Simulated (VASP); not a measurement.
# Ga4AsP3 (P-43m) in VASP: a series of runs, part 2 of 2

VASP 6.6.1. The steps go on from the part before.

## (4) Single point, PBE

This run uses another cell than the first one, of 21.53 Å³/atom.

INCAR

```
SYSTEM = Ga4AsP3
PREC = Accurate
ENCUT = 520
EDIFF = 1E-6
ISMEAR = 0
SIGMA = 0.02
LREAL = .FALSE.
LASPH = .TRUE.
NELM = 60
ALGO = Normal
ISIF = 2
LWAVE = .FALSE.
LCHARG = .FALSE.
GGA = PE
NBANDS = 46
```

KPOINTS

```
regular mesh
0
G
  6 6 6
  0 0 0
```

POSCAR

```
Ga4AsP3
1.0
    5.5637782801      0.0000000000      0.0000000000
    0.0000000000      5.5637782801      0.0000000000
    0.0000000000      0.0000000000      5.5637782801
Ga P As
4 3 1
Direct
    0.7454974657      0.7454974657      0.7454974657
    0.7454974657      0.2545025343      0.2545025343
    0.2545025343      0.7454974657      0.2545025343
    0.2545025343      0.2545025343      0.7454974657
    0.5000000000      0.5000000000      0.0000000000
    0.5000000000      0.0000000000      0.5000000000
    0.0000000000      0.5000000000      0.5000000000
    0.0000000000      0.0000000000      0.0000000000
```

Potentials or basis: VASP PAW PBE potentials, release 64 (Ga_d, P, As).

The run is started by

```sh
$ cat potpaw_PBE.64/Ga_d/POTCAR potpaw_PBE.64/P/POTCAR potpaw_PBE.64/As/POTCAR > POTCAR
$ mpirun -np 1 vasp_std > vasp.out
```

OUTCAR:

```text
SYSTEM = Ga4AsP3
   PREC = Accurate
   ENCUT = 520
   EDIFF = 1E-6
   ISMEAR = 0
   LREAL = .FALSE.
   LASPH = .TRUE.
   NELM = 60
   ISIF = 2
   GGA = PE

 ion  position               nearest neighbor table
   1  0.745  0.745  0.745-   5 2.40   6 2.40   7 2.40   8 2.45
   2  0.745  0.255  0.255-   5 2.40   6 2.40   7 2.40   8 2.45
   3  0.255  0.745  0.255-   5 2.40   6 2.40   7 2.40   8 2.45
   4  0.255  0.255  0.745-   5 2.40   6 2.40   7 2.40   8 2.45
   5  0.500  0.500  0.000-   1 2.40   2 2.40   3 2.40   4 2.40
   6  0.500  0.000  0.500-   1 2.40   2 2.40   3 2.40   4 2.40
   7  0.000  0.500  0.500-   1 2.40   2 2.40   3 2.40   4 2.40
   8  0.000  0.000  0.000-   1 2.45   2 2.45   3 2.45   4 2.45

  LATTYP: Found a simple cubic cell.
 ALAT       =     5.5637782801

  Lattice vectors:

 A1 = (   5.5637782801,   0.0000000000,   0.0000000000)
 A2 = (   0.0000000000,   5.5637782801,   0.0000000000)
 A3 = (   0.0000000000,   0.0000000000,   5.5637782801)

Analysis of symmetry for initial positions (statically):
=====================================================================
 Subroutine PRICEL returns:
 Original cell was already a primitive cell.
[... 187 lines left out ...]
      1     -10.5489      2.00000
      2     -10.5368      2.00000
      3     -10.5368      2.00000
      4     -10.4380      2.00000
      5     -10.4380      2.00000
      6     -10.4380      2.00000
[... 969 lines left out ...]
     45       8.8339      0.00000
     46       8.8359      0.00000

------------------------ aborting loop because EDIFF is reached ----------------------------------------

  FORCE on cell =-STRESS in cart. coord.  units (eV):
  Direction    XX          YY          ZZ          XY          YZ          ZX
  --------------------------------------------------------------------------------------
  -------------------------------------------------------------------------------------
  Total        0.0604659      0.0604659      0.0604659      0.0000000      0.0000000     -0.0000000
  in kB        0.5624863      0.5624863      0.5624863      0.0000000      0.0000000     -0.0000000
  external PRESSURE =       0.5624863 kB  Pullay stress =       0.0000000 kB

 VOLUME and BASIS-vectors are now :
 -----------------------------------------------------------------------------
  energy-cutoff  :      520.00
  volume of cell :      172.23
      direct lattice vectors                 reciprocal lattice vectors
     5.563778280  0.000000000  0.000000000     0.179733977  0.000000000  0.000000000
     0.000000000  5.563778280  0.000000000     0.000000000  0.179733977  0.000000000
     0.000000000  0.000000000  5.563778280     0.000000000  0.000000000  0.179733977

 POSITION                                       TOTAL-FORCE (eV/Angst)
 -----------------------------------------------------------------------------------
      4.14778      4.14778      4.14778        -0.001913     -0.001913     -0.001913
      4.14778      1.41600      1.41600        -0.001913      0.001913      0.001913
      1.41600      4.14778      1.41600         0.001913     -0.001913      0.001913
      1.41600      1.41600      4.14778         0.001913      0.001913     -0.001913
      2.78189      2.78189      0.00000         0.000000     -0.000000     -0.000000
      2.78189      0.00000      2.78189         0.000000     -0.000000     -0.000000
      0.00000      2.78189      2.78189        -0.000000     -0.000000     -0.000000
      0.00000      0.00000      0.00000         0.000000     -0.000000      0.000000
 -----------------------------------------------------------------------------------
    total drift:                               -0.000000     -0.000000      0.000000

  FREE ENERGIE OF THE ION-ELECTRON SYSTEM (eV)
  ---------------------------------------------------
  free  energy   TOTEN  =       -35.6011957896 eV

  energy  without entropy=      -35.6011957896  energy(sigma->0) =      -35.60119579
```

OSZICAR:

```text
N       E                     dE             d eps       ncg     rms          rms(c)
DAV:   1     0.639560369006E+03    0.63956E+03   -0.32677E+04  1980   0.229E+03
DAV:   2     0.701867140988E+02   -0.56937E+03   -0.54688E+03  1944   0.615E+02
DAV:   3    -0.295910938682E+02   -0.99778E+02   -0.96664E+02  2112   0.174E+02
DAV:   4    -0.363834417264E+02   -0.67923E+01   -0.67436E+01  2406   0.443E+01
DAV:   5    -0.365269272142E+02   -0.14349E+00   -0.14334E+00  2378   0.677E+00    0.768E+00
DAV:   6    -0.356731365417E+02    0.85379E+00   -0.16940E+00  2690   0.132E+01    0.459E+00
DAV:   7    -0.355977910729E+02    0.75345E-01   -0.74452E-01  2094   0.326E+00    0.193E+00
DAV:   8    -0.356021050358E+02   -0.43140E-02   -0.14167E-01  2416   0.374E+00    0.239E-01
DAV:   9    -0.356003414966E+02    0.17635E-02   -0.23898E-02  2480   0.199E+00    0.924E-02
DAV:  10    -0.356008768022E+02   -0.53531E-03   -0.33116E-03  2136   0.367E-01    0.529E-02
DAV:  11    -0.356011690099E+02   -0.29221E-03   -0.54007E-04  2602   0.102E-01    0.347E-02
DAV:  12    -0.356011906196E+02   -0.21610E-04   -0.31056E-05  2108   0.278E-02    0.137E-02
DAV:  13    -0.356011953458E+02   -0.47263E-05   -0.30260E-05  2228   0.461E-02    0.367E-03
DAV:  14    -0.356011957896E+02   -0.44380E-06   -0.32572E-06  1816   0.108E-02
   1 F= -.35601196E+02 E0= -.35601196E+02  d E =-.982108E-16
```

stdout:

```text
POSCAR found type information on POSCAR GaP As
 POSCAR found :  3 types and       8 ions
 scaLAPACK will be used
 LDA part: xc-table for (Slater+PW92), standard interpolation
 POSCAR, INCAR and KPOINTS ok, starting setup
 FFT: planning ... GRIDC
 FFT: planning ... GRID_SOFT
 FFT: planning ... GRID
 WAVECAR not read
 entering main loop
```

Wall time 3.1 min (1 thread of Oxide Virtual Turin-like, shared host); peak memory 0.3 GiB.

What came out:

```
Free energy            : -35.6012 eV
Pressure               : 0.1 GPa
Largest force          : 0.003 eV/Å
Band gap on the k mesh : 1.16 eV
```

Forces on the atoms (eV/Å):
```
Ga  -0.002 -0.002 -0.002
Ga  -0.002  0.002  0.002
Ga   0.002 -0.002  0.002
Ga   0.002  0.002 -0.002
P    0.000  0.000  0.000
P    0.000  0.000  0.000
P    0.000  0.000  0.000
As   0.000  0.000  0.000
```

Levels at points of the mesh, in eV from the valence-band top:
| k point | band 34 | band 35 | band 36 | band 37 | band 38 | band 39 |
| --- | --- | --- | --- | --- | --- | --- |
| (0.00, 0.00, 0.00) | 0.00 | 0.00 | 0.00 | 1.16 | 1.44 | 1.78 |
| (0.50, 0.00, 0.00) | -1.75 | -1.48 | -1.48 | 2.03 | 2.24 | 3.41 |
| (0.50, 0.50, 0.00) | -1.24 | -1.02 | -1.02 | 2.85 | 2.85 | 3.01 |
| (0.50, 0.50, 0.50) | -0.85 | -0.85 | -0.85 | 1.36 | 1.38 | 1.38 |

## (5) Relaxation of cell and atoms, PBE

INCAR

```
PREC = Accurate
ENCUT = 600
EDIFF = 1E-7
ISMEAR = 0
SIGMA = 0.1
LREAL = F
LASPH = T
NELM = 60
ALGO = Normal
ISIF = 3
LWAVE = F
LCHARG = F
GGA = PE
IBRION = 2
NSW = 90
EDIFFG = -0.04
```

KPOINTS

```
regular mesh
0
Gamma
  4 4 4
```

POSCAR

```
Ga4AsP3
1.0
    5.4080245900      0.0000000000      0.0000000000
    0.0000000000      5.4080245900      0.0000000000
    0.0000000000      0.0000000000      5.4080245900
Ga P As
4 3 1
Direct
    0.7500000000      0.7500000000      0.7500000000
    0.7500000000      0.2500000000      0.2500000000
    0.2500000000      0.7500000000      0.2500000000
    0.2500000000      0.2500000000      0.7500000000
    0.5000000000      0.5000000000      0.0000000000
    0.5000000000      0.0000000000      0.5000000000
    0.0000000000      0.5000000000      0.5000000000
    0.0000000000      0.0000000000      0.0000000000
```

The run is started by

```sh
$ cat potpaw_PBE.64/Ga_d/POTCAR potpaw_PBE.64/P/POTCAR potpaw_PBE.64/As/POTCAR > POTCAR
$ mpirun -np 1 vasp_std > vasp.out
```

Run time: 14 min. Hardware: 1 thread of Oxide Virtual Turin-like, shared host; peak memory 0.34 GiB.

The run converged. Its results:

```yaml
Free_energy: -35.5843 eV
Relaxed_volume: 21.49 Å³/atom
Relaxed_cell: a = 5.561 Å, b = 5.561 Å, c = 5.561 Å, α = 90.00°, β = 90.00°, γ = 90.00°
Space_group_after_relaxing_to_0.1_Å: P-43m (No. 215)
Energy_gained_by_relaxing: 47.3 meV/atom
Ionic_steps: 6
Pressure_after_relaxing: 0.2 GPa
Band_gap_on_the_k_mesh: 1.17 eV
```

The path:
```
step  energy change (eV)  largest force (eV/Å)  pressure (GPa)  volume (Å³)
   1              0.0000                0.8107            7.69       158.17
   2             -0.2908                0.0269           -3.14       180.89
   3             -0.3704                0.2405           -0.27       173.06
   4             -0.3703                0.2496           -0.16       172.76
   5             -0.3778                0.0836            0.06       172.20
   6             -0.3785                0.0086            0.16       171.95
```

Final structure:
```
Ga P As
1.0
     5.56079    0.00000    0.00000
     0.00000    5.56079    0.00000
     0.00000    0.00000    5.56079
Ga P As
4 3 1
Direct
  0.74554 0.74554 0.74554
  0.74554 0.25446 0.25446
  0.25446 0.74554 0.25446
  0.25446 0.25446 0.74554
  0.50000 0.50000 0.00000
  0.50000 0.00000 0.50000
  0.00000 0.50000 0.50000
  0.00000 0.00000 0.00000
```

Levels at points of the mesh, in eV from the valence-band top:
```csv
k point,band 34,band 35,band 36,band 37,band 38,band 39
"(0.00, 0.00, 0.00)",0.00,0.00,0.00,1.17,1.44,1.78
"(0.50, 0.00, 0.00)",-1.76,-1.48,-1.48,2.03,2.24,3.42
"(0.50, 0.50, 0.00)",-1.24,-1.02,-1.02,2.85,2.85,3.01
"(0.50, 0.50, 0.50)",-0.86,-0.86,-0.86,1.37,1.39,1.39
```

## (6) Summary

```csv
task,cell,k mesh,cutoff (eV),smearing,gap on the mesh (eV),pressure (GPa)
single point,"a = 5.408 Å, 8 atoms, atomic positions A",4 × 4 × 4,520,gaussian 0.1 eV,1.50,7.7
single point,"a = 5.560 Å, 8 atoms, atomic positions B",4 × 4 × 4,520,gaussian 0.1 eV,1.18,0.2
single point,"a = 5.564 Å, 8 atoms, atomic positions C",6 × 6 × 6,520,gaussian 0.02 eV,1.16,0.1
relaxation of cell and atoms,"relaxed from a = 5.408 Å, 8 atoms, atomic positions A",4 × 4 × 4,600,gaussian 0.1 eV,1.17,0.2
```

Alike in all rows: level PBE; potentials or basis VASP PAW PBE potentials, release 64 (Ga_d, P, As); no spin polarisation.

Caveats: the cell stands under pressure (at least some runs).

Absolute energies hang on the potentials; compare differences alone.
